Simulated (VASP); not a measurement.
# TiCo (Pm-3m) in VASP: notebook

Runs on TiCo. Level: PBEsol. Tasks: single point, relaxation of cell and atoms.

Everything below comes from runs of VASP 6.6.1. Logs are shortened: lines on timing, memory, paths and dates and some standing lists are left out, and cuts for length are marked.

### Step 1. The cell of the first run

The structure is cubic, space group Pm-3m (No. 221). Conventional cell: a = 2.938 Å, b = 2.938 Å, c = 2.938 Å, α = 90.00°, β = 90.00°, γ = 90.00°. Within 3.4 Å of Co (site symmetry m-3m) lie 8 Ti at 2.54 Å and 6 Co at 2.94 Å. Ti (site symmetry m-3m) has 8 Co at 2.54 Å and 6 Ti at 2.94 Å within 3.4 Å.

### Step 2. Single point, PBEsol, collinear spin, ferromagnetic start

Contents of INCAR:

```
SYSTEM = TiCo
  PREC = Accurate
  ENCUT = 520
  EDIFF = 1E-6
  ISMEAR = -1
  SIGMA = 0.05
  LREAL = .False.
  LASPH = .True.
  NELM = 150
  ALGO = Normal
  ISIF = 2
  LWAVE = .False.
  LCHARG = .False.
  ISPIN = 2
  MAGMOM = 2 1
  LORBIT = 11
  LMAXMIX = 4
  GGA = PS
  NBANDS = 22
```

Contents of KPOINTS:

```
Automatic mesh
0
Gamma
  9 9 9
  0 0 0
```

Contents of POSCAR:

```
TiCo
1.0
    2.9379524074      0.0000000000      0.0000000000
    0.0000000000      2.9379524074      0.0000000000
    0.0000000000      0.0000000000      2.9379524074
Co Ti
1 1
Direct
    0.5000000000      0.5000000000      0.5000000000
    0.0000000000      0.0000000000      0.0000000000
```

Potentials or basis: VASP PAW PBE potentials, release 64 (Co, Ti_sv).

Run with:

```sh
cat potpaw_PBE.64/Co/POTCAR potpaw_PBE.64/Ti_sv/POTCAR > POTCAR
mpirun -np 1 vasp_std > vasp.out
```

OUTCAR:

```text
SYSTEM = TiCo
   PREC = Accurate
   ENCUT = 520
   EDIFF = 1E-6
   ISMEAR = -1
   LREAL = .False.
   LASPH = .True.
   NELM = 150
   ISIF = 2
   ISPIN = 2
   LORBIT = 11
   GGA = PS

 ion  position               nearest neighbor table
   1  0.500  0.500  0.500-   2 2.54   2 2.54   2 2.54   2 2.54   2 2.54   2 2.54   2 2.54   2 2.54

   2  0.000  0.000  0.000-   1 2.54   1 2.54   1 2.54   1 2.54   1 2.54   1 2.54   1 2.54   1 2.54

  LATTYP: Found a simple cubic cell.
 ALAT       =     2.9379524074

  Lattice vectors:

 A1 = (   2.9379524074,   0.0000000000,   0.0000000000)
 A2 = (   0.0000000000,   2.9379524074,   0.0000000000)
 A3 = (   0.0000000000,   0.0000000000,   2.9379524074)

Analysis of symmetry for initial positions (statically):
=====================================================================
 Subroutine PRICEL returns:
 Original cell was already a primitive cell.

 Routine SETGRP: Setting up the symmetry group for a
 simple cubic supercell.

 Subroutine GETGRP returns: Found 48 space group operations
 (whereof 48 operations were pure point group operations)
 out of a pool of 48 trial point group operations.

The static configuration has the point symmetry O_h .

Analysis of symmetry for dynamics (positions and initial velocities):
=====================================================================
 Subroutine PRICEL returns:
 Original cell was already a primitive cell.

 Routine SETGRP: Setting up the symmetry group for a
 simple cubic supercell.

 Subroutine GETGRP returns: Found 48 space group operations
 (whereof 48 operations were pure point group operations)
 out of a pool of 48 trial point group operations.

The dynamic configuration has the point symmetry O_h .

Analysis of structural, dynamic, and magnetic symmetry:
=====================================================================
 Subroutine PRICEL returns:
 Original cell was already a primitive cell.

 Routine SETGRP: Setting up the symmetry group for a
 simple cubic supercell.

 Subroutine GETGRP returns: Found 48 space group operations
 (whereof 48 operations were pure point group operations)
 out of a pool of 48 trial point group operations.

The overall configuration has the point symmetry O_h .

 Subroutine INISYM returns: Found 48 space group operations
 (whereof 48 operations are pure point group operations),
 and found     1 'primitive' translations

----------------------------------------------------------------------------------------

                                     Primitive cell

  volume of cell :      25.3591

  direct lattice vectors                    reciprocal lattice vectors
     2.937952407  0.000000000  0.000000000     0.340373111  0.000000000  0.000000000
     0.000000000  2.937952407  0.000000000     0.000000000  0.340373111  0.000000000
     0.000000000  0.000000000  2.937952407     0.000000000  0.000000000  0.340373111

  length of vectors
     2.937952407  2.937952407  2.937952407     0.340373111  0.340373111  0.340373111

  position of ions in fractional coordinates (direct lattice)
     0.500000000  0.500000000  0.500000000
     0.000000000  0.000000000  0.000000000

  ion indices of the primitive-cell ions
   primitive index   ion index
                 1           1
                 2           2

----------------------------------------------------------------------------------------

 KPOINTS: Automatic mesh

Automatic generation of k-mesh.
 Grid dimensions read from file:
 generate k-points for:    9    9    9

 Generating k-lattice:

  Cartesian coordinates                     Fractional coordinates (reciprocal lattice)
     0.037819235  0.000000000  0.000000000     0.111111111  0.000000000  0.000000000
     0.000000000  0.037819235  0.000000000     0.000000000  0.111111111  0.000000000
     0.000000000  0.000000000  0.037819235     0.000000000  0.000000000  0.111111111

  Length of vectors
     0.037819235  0.037819235  0.037819235

  Shift w.r.t. Gamma in fractional coordinates (k-lattice)
     0.000000000  0.000000000  0.000000000

 Subroutine IBZKPT returns following result:
 ===========================================

 Found     35 irreducible k-points:

 Following reciprocal coordinates:
            Coordinates               Weight
  0.000000  0.000000  0.000000      1.000000
  0.111111  0.000000  0.000000      6.000000
  0.222222  0.000000  0.000000      6.000000
  0.333333  0.000000  0.000000      6.000000
  0.444444  0.000000  0.000000      6.000000
  0.111111  0.111111  0.000000     12.000000
[... 16 lines left out ...]
  0.333333  0.333333  0.111111     24.000000
  0.444444  0.333333  0.111111     48.000000
 [... further k-points ...]
   k-points           NKPTS =     35   k-points in BZ     NKDIM =     35   number of bands    NBANDS=     22
   number of dos      NEDOS =    301   number of ions     NIONS =      2
   total plane-waves  NPLWV =  13824
   dimension x,y,z NGX =    24 NGY =   24 NGZ =   24
   dimension x,y,z NGXF=    48 NGYF=   48 NGZF=   48
   ions per type =               1   1
   NGX,Y,Z   is equivalent  to a cutoff of  13.58, 13.58, 13.58 a.u.
   NGXF,Y,Z  is equivalent  to a cutoff of  27.16, 27.16, 27.16 a.u.
 SYSTEM =  TiCo
   PREC   = accura    normal or accurate (medium, high low for compatibility)
   ISTART =      0    job   : 0-new  1-cont  2-samecut
   ICHARG =      2    charge: 1-file 2-atom 10-const
   ISPIN  =      2    spin polarized calculation?
   LNONCOLLINEAR =      F non collinear calculations
   LSORBIT =      F    spin-orbit coupling
   LASPH  =      T    aspherical Exc in radial PAW
   ENCUT  =  520.0 eV  38.22 Ry    6.18 a.u.   5.46  5.46  5.46*2*pi/ulx,y,z
   NELM   =    150;   NELMIN=  2; NELMDL= -5     # of ELM steps
   EDIFF  = 0.1E-05   stopping-criterion for ELM
   LREAL  =      F    real-space projection
   EDIFFG = 0.1E-04   stopping-criterion for IOM
   NSW    =      0    number of steps for IOM
   IBRION =     -1    ionic relax: 0-MD 1-quasi-New 2-CG
   NFREE  =      0    steps in history (QN), initial steepest desc. (CG)
   ISIF   =      2    stress and relaxation
   ISYM   =      2    0-nonsym 1-usesym 2-fastsym
   POTIM  = 0.5000    time-step for ionic-motion
   TEBEG  =    0.0;   TEEND  =   0.0 temperature during run
   PSTRESS=    0.0 pullay stress
   NELECT =      21.0000    total number of electrons
   NUPDOWN=      -1.0000    fix difference up-down
   EMIN   =  10.00;   EMAX   =-10.00  energy-range for DOS
   EFERMI =   0.00;   METHOD = LEGACY
   ISMEAR =    -1;   SIGMA  =   0.05  broadening in eV -4-tet -1-fermi 0-gaus
   EFERMI_NEDOS =   21; number of points for ismear=-14 and -15
   IALGO  =     38    algorithm
   IMIX   =      4    mixing-type and parameters
     AMIX     =   0.40;   BMIX     =  1.00
     AMIX_MAG =   1.60;   BMIX_MAG =  1.00
  volume/ion in A,a.u.               =      12.68        85.57
  Fermi-wavevector in a.u.,A,eV,Ry     =   1.537340  2.905151 32.156190  2.363413
  Thomas-Fermi vector in A             =   2.643862
   LORBIT       =     11    0 simple, 1 ext, 2 COOP (PROOUT), +10 PAW based schemes
   GGA     = PS    functional components
   LHFCALC =     F    Hartree Fock is set to
   AEXX    =    0.0000 exact exchange contribution
   IVDW    =     0    specifies the selected vdW correction
   LEPSILON=     F    determine dielectric tensor
   LRPA    =     F    only Hartree local field effects (RPA)
 spin polarized calculation
  energy-cutoff  :      520.00
  volume of cell :       25.36
 maximum number of plane-waves:       703
 NGX is ok and might be reduce to    24

 number of electron      21.0000006 magnetization       0.5743329

 Free energy of the ion-electron system (eV)
  ---------------------------------------------------
  ext. energy  EPLUGINS =         0.00000000
  ---------------------------------------------------
  free energy    TOTEN  =       -16.91664079 eV

  energy without entropy =      -16.89957401  energy(sigma->0) =      -16.90810740

 E-fermi :  10.4369     XC(G=0): -12.9977

 val. band max:       10.4354922894   @ k =   0.4444   0.3333   0.3333
 cond. band min:      10.4447320282   @ k =   0.4444   0.4444   0.1111
 fundamental gap:      0.0092397387
 Fermi energy:        10.4369372835

 spin component 1

 k-point     1 :       0.0000    0.0000    0.0000
  band No.  band energies     occupation
      1     -46.4422      1.00000
      2     -22.6181      1.00000
      3     -22.6181      1.00000
      4     -22.6181      1.00000
      5       2.5101      1.00000
      6       6.1415      1.00000
[... 14 lines left out ...]
     21      30.7525      0.00000
     22      31.7106      0.00000
[... 552 lines left out ...]
  band No.  band energies     occupation
      1     -46.3722      1.00000
      2     -22.9199      1.00000
      3     -22.8364      1.00000
      4     -22.6065      1.00000
      5       6.0328      1.00000
      6       6.6518      1.00000
[... 14 lines left out ...]
     21      27.7022      0.00000
     22      30.8919      0.00000

 [... further k-points ...]

 spin component 2

 k-point     1 :       0.0000    0.0000    0.0000
  band No.  band energies     occupation
      1     -46.4502      1.00000
      2     -22.6269      1.00000
      3     -22.6269      1.00000
      4     -22.6269      1.00000
      5       2.5233      1.00000
      6       6.5424      1.00000
[... 14 lines left out ...]
     21      30.8689      0.00000
     22      31.6610      0.00000
[... 552 lines left out ...]
  band No.  band energies     occupation
      1     -46.3799      1.00000
      2     -22.9303      1.00000
      3     -22.8465      1.00000
      4     -22.6154      1.00000
      5       6.2375      1.00000
      6       6.8571      1.00000
[... 14 lines left out ...]
     21      27.7495      0.00000
     22      30.8956      0.00000

 [... further k-points ...]

------------------------ aborting loop because EDIFF is reached ----------------------------------------

  FORCE on cell =-STRESS in cart. coord.  units (eV):
  Direction    XX          YY          ZZ          XY          YZ          ZX
  --------------------------------------------------------------------------------------
  -------------------------------------------------------------------------------------
  Total       -0.0828456     -0.0828456     -0.0828456     -0.0000000      0.0000000     -0.0000000
  in kB       -5.2341467     -5.2341467     -5.2341467     -0.0000000      0.0000000     -0.0000000
  external PRESSURE =      -5.2341467 kB  Pullay stress =       0.0000000 kB

 VOLUME and BASIS-vectors are now :
 -----------------------------------------------------------------------------
  energy-cutoff  :      520.00
  volume of cell :       25.36
      direct lattice vectors                 reciprocal lattice vectors
     2.937952407  0.000000000  0.000000000     0.340373111  0.000000000  0.000000000
     0.000000000  2.937952407  0.000000000     0.000000000  0.340373111  0.000000000
     0.000000000  0.000000000  2.937952407     0.000000000  0.000000000  0.340373111

 POSITION                                       TOTAL-FORCE (eV/Angst)
 -----------------------------------------------------------------------------------
      1.46898      1.46898      1.46898         0.000000      0.000000      0.000000
      0.00000      0.00000      0.00000         0.000000      0.000000      0.000000
 -----------------------------------------------------------------------------------
    total drift:                                0.000000      0.000000     -0.000000

  FREE ENERGIE OF THE ION-ELECTRON SYSTEM (eV)
  ---------------------------------------------------
  free  energy   TOTEN  =       -16.9166407939 eV

  energy  without entropy=      -16.8995740058  energy(sigma->0) =      -16.90810740

 total charge

# of ion       s       p       d       tot
------------------------------------------
    1        0.543   0.481   7.355   8.379
    2        2.260   6.197   1.902  10.359
--------------------------------------------------
tot          2.802   6.678   9.257  18.737

 magnetization (x)

# of ion       s       p       d       tot
------------------------------------------
    1        0.023  -0.004   0.601   0.620
    2       -0.002  -0.008  -0.011  -0.021
--------------------------------------------------
tot          0.021  -0.012   0.591   0.599
```

It took 44 s on 1 thread of Intel Xeon Platinum 8259CL at 2.50GHz (Skylake/Cascade Lake), shared host; peak memory 0.16 GiB.

Results:

| Item | Value |
| --- | --- |
| Free energy | -16.9166 eV |
| Pressure | -0.5 GPa |
| Net moment | 0.57 μB per cell |
| Site moments | Co +0.62; Ti -0.02 μB |
| Valence electrons inside the program's atomic spheres | Co 8.38; Ti 10.36 |

Levels at points of the mesh, in eV from the Fermi level:
Spin up:
| k point | band 8 | band 9 | band 10 | band 11 | band 12 | band 13 |
| --- | --- | --- | --- | --- | --- | --- |
| (0.00, 0.00, 0.00) | -1.82 | -1.82 | -1.82 | 0.59 | 0.59 | 2.85 |
Spin down:
```
           k point  band 7  band 8  band 9  band 10  band 11  band 12  band 13  band 14
(0.00, 0.00, 0.00)   -3.89   -1.44   -1.44    -1.44     0.95     0.95     2.92     2.92
```

Caveat: the PAW data sets were made with another functional, which shifts forces and pressure a little.

### Step 3. Relaxation of cell and atoms, PBEsol, collinear spin, ferromagnetic start

This run uses another cell than the first one, of 13.31 Å³/atom.

Contents of INCAR:

```
PREC = Accurate ; ENCUT = 600
EDIFF = 1E-7 ; ISMEAR = -1
SIGMA = 0.05 ; LREAL = F
LASPH = T ; NELM = 150
ALGO = Normal ; ISIF = 3
LWAVE = F ; LCHARG = F
ISPIN = 2 ; MAGMOM = 2 1
LORBIT = 11 ; LMAXMIX = 4
GGA = PS ; IBRION = 2
NSW = 60 ; EDIFFG = -0.01
```

Contents of KPOINTS:

```
regular mesh
0
Gamma
  9 9 9
```

Contents of POSCAR:

```
TiCo
1.0
    2.9861109900      0.0000000000      0.0000000000
    0.0000000000      2.9861109900      0.0000000000
    0.0000000000      0.0000000000      2.9861109900
Co Ti
1 1
Direct
    0.5000000000      0.5000000000      0.5000000000
    0.0000000000      0.0000000000      0.0000000000
```

Potentials or basis: VASP PAW PBE potentials, release 64 (Co, Ti_sv).

Run with:

```sh
cat potpaw_PBE.64/Co/POTCAR potpaw_PBE.64/Ti_sv/POTCAR > POTCAR
mpirun -np 1 vasp_std > vasp.out
```

OUTCAR:

```text
PREC = Accurate
   ENCUT = 600
   EDIFF = 1E-7
   ISMEAR = -1
   LREAL = F
   LASPH = T
   NELM = 150
   ISIF = 3
   ISPIN = 2
   LORBIT = 11
   GGA = PS
   IBRION = 2
   NSW = 60
   EDIFFG = -0.01

 ion  position               nearest neighbor table
   1  0.500  0.500  0.500-   2 2.59   2 2.59   2 2.59   2 2.59   2 2.59   2 2.59   2 2.59   2 2.59

   2  0.000  0.000  0.000-   1 2.59   1 2.59   1 2.59   1 2.59   1 2.59   1 2.59   1 2.59   1 2.59

  LATTYP: Found a simple cubic cell.
 ALAT       =     2.9861109900

  Lattice vectors:

 A1 = (   2.9861109900,   0.0000000000,   0.0000000000)
 A2 = (   0.0000000000,   2.9861109900,   0.0000000000)
[... 1189 lines left out ...]

 number of electron      21.0000008 magnetization       0.5691155

 Free energy of the ion-electron system (eV)
  ---------------------------------------------------
  ext. energy  EPLUGINS =         0.00000000
  ---------------------------------------------------
  free energy    TOTEN  =       -16.91731894 eV

  energy without entropy =      -16.90035530  energy(sigma->0) =      -16.90883712

 E-fermi :  10.4752     XC(G=0): -13.0132

 val. band max:       10.4708576669   @ k =   0.4444   0.3333   0.3333
 cond. band min:      10.4862982138   @ k =   0.4444   0.4444   0.1111
 fundamental gap:      0.0154405470
 Fermi energy:        10.4751616920

 spin component 1

 k-point     1 :       0.0000    0.0000    0.0000
  band No.  band energies     occupation
      1     -46.3999      1.00000
      2     -22.5751      1.00000
      3     -22.5751      1.00000
      4     -22.5751      1.00000
      5       2.5372      1.00000
      6       6.1667      1.00000
[... 936 lines left out ...]
  FREE ENERGIE OF THE ION-ELECTRON SYSTEM (eV)
  ---------------------------------------------------
  free  energy   TOTEN  =       -16.9173189398 eV

  energy  without entropy=      -16.9003552975  energy(sigma->0) =      -16.90883712

 reached required accuracy - stopping structural energy minimisation

 total charge

# of ion       s       p       d       tot
------------------------------------------
    1        0.544   0.482   7.358   8.384
    2        2.260   6.199   1.905  10.364
--------------------------------------------------
tot          2.804   6.681   9.262  18.747

 magnetization (x)

# of ion       s       p       d       tot
------------------------------------------
    1        0.023  -0.004   0.595   0.614
    2       -0.002  -0.008  -0.010  -0.020
--------------------------------------------------
tot          0.021  -0.012   0.585   0.594
```

CONTCAR:

```text
TiCo
   1.00000000000000
     2.9351511142842610   -0.0000000000000000    0.0000000000000000
    -0.0000000000000000    2.9351511142842610   -0.0000000000000000
     0.0000000000000000   -0.0000000000000000    2.9351511142842610
  Co              Ti
     1     1
Direct
     0.5000000000000000    0.5000000000000000    0.5000000000000000
     0.0000000000000000    0.0000000000000000    0.0000000000000000

  0.00000000E+00  0.00000000E+00  0.00000000E+00
  0.00000000E+00  0.00000000E+00  0.00000000E+00
```

Run time: 98 s. Hardware: 1 thread of Intel Xeon Platinum 8259CL at 2.50GHz (Skylake/Cascade Lake), shared host; peak memory 0.17 GiB.

Results:

```
Free energy                                           : -16.9173 eV
Relaxed volume                                        : 12.64 Å³/atom
Relaxed cell                                          : a = 2.935 Å, b = 2.935 Å, c = 2.935 Å, α = 90.00°, β = 90.00°, γ = 90.00°
Space group after relaxing (to 0.1 Å)                 : Pm-3m (No. 221)
Energy gained by relaxing                             : 19.2 meV/atom
Ionic steps                                           : 3
Pressure after relaxing                               : -0.1 GPa
Net moment                                            : 0.57 μB per cell
Site moments                                          : Co +0.61; Ti -0.02 μB
Valence electrons inside the program's atomic spheres : Co 8.38; Ti 10.36
```

The path:
```tsv
step	energy change (eV)	largest force (eV/Å)	pressure (GPa)	volume (Å³)
1	0.0000	0.0000	-8.65	26.63
2	0.0064	0.0000	11.41	23.95
3	-0.0384	0.0000	-0.05	25.29
```

Final structure:
```yaml
crystal:
  lattice:
    - [2.93515, 0.00000, 0.00000]
    - [0.00000, 2.93515, 0.00000]
    - [0.00000, 0.00000, 2.93515]
  atoms:
    - { symbol: Co, position: [0.50000, 0.50000, 0.50000] }
    - { symbol: Ti, position: [0.00000, 0.00000, 0.00000] }
```

Levels at points of the mesh, in eV from the Fermi level:
Spin up:
| k point | band 8 | band 9 | band 10 | band 11 | band 12 | band 13 |
| --- | --- | --- | --- | --- | --- | --- |
| (0.00, 0.00, 0.00) | -1.83 | -1.83 | -1.83 | 0.60 | 0.60 | 2.86 |
Spin down:
```tsv
k point	band 6	band 7	band 8	band 9	band 10	band 11	band 12	band 13	band 14	band 15
(0.00, 0.00, 0.00)	-3.91	-3.91	-1.44	-1.44	-1.44	0.95	0.95	2.93	2.93	2.93
```

Caveat: the PAW data sets were made with another functional, which shifts forces and pressure a little.

[end of part 1 of 2]
